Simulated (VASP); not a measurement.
Here is a VASP 6.6.1 calculation.

Contents of INCAR:

```
SYSTEM = HfS2
ALGO = Normal
DIPOL = 0.5 0.5 0.623
EDIFF = 1E-6
ENCUT = 400
GGA = PE
GGA_COMPAT = .FALSE.
IDIPOL = 3
ISIF = 2
ISMEAR = 0
IVDW = 13
LASPH = .TRUE.
LCHARG = .FALSE.
LDIPOL = .TRUE.
LREAL = .FALSE.
LWAVE = .FALSE.
NBANDS = 18
NELM = 120
NELMDL = -8
PREC = Accurate
SIGMA = 0.04
```

The input KPOINTS:

```
k-points
0
G
  12 12 1
  0 0 0
```

The input POSCAR:

```
HfS2
1.0
    3.6429136821      0.0000000000      0.0000000000
   -1.8214568411      3.1548557925      0.0000000000
    0.0000000000      0.0000000000     24.0400000000
S Hf
2 1
Direct
    0.0000000000      0.0000000000      0.5630940150
    0.6666666667      0.3333333333      0.6830989616
    0.3333333333      0.6666666667      0.6230774495
```

Potentials or basis: VASP PAW PBE potentials, release 64 (S, Hf_pv).

Launch:

```sh
$ cat potpaw_PBE.64/S/POTCAR potpaw_PBE.64/Hf_pv/POTCAR > POTCAR
$ mpirun -np 1 vasp_std > vasp.out
```

(1) What does it give for the band gap on the k mesh?

(2) What does it give for the dispersion energy per atom?

(3) Estimate the largest force.

Results:

(1) 1.31 eV (least direct gap 2.09 eV).

(2) -0.194 eV.

(3) 0.065 eV/Å.

Caveat: spin-orbit coupling is left out, which moves the levels of the heavy elements.

Cost: the PBE+D4 single point behind this (3 atoms in its input) took 1.7 min (wall time) on one MPI rank of Intel Xeon 8481C. The host was shared with other jobs, which can slow a run.
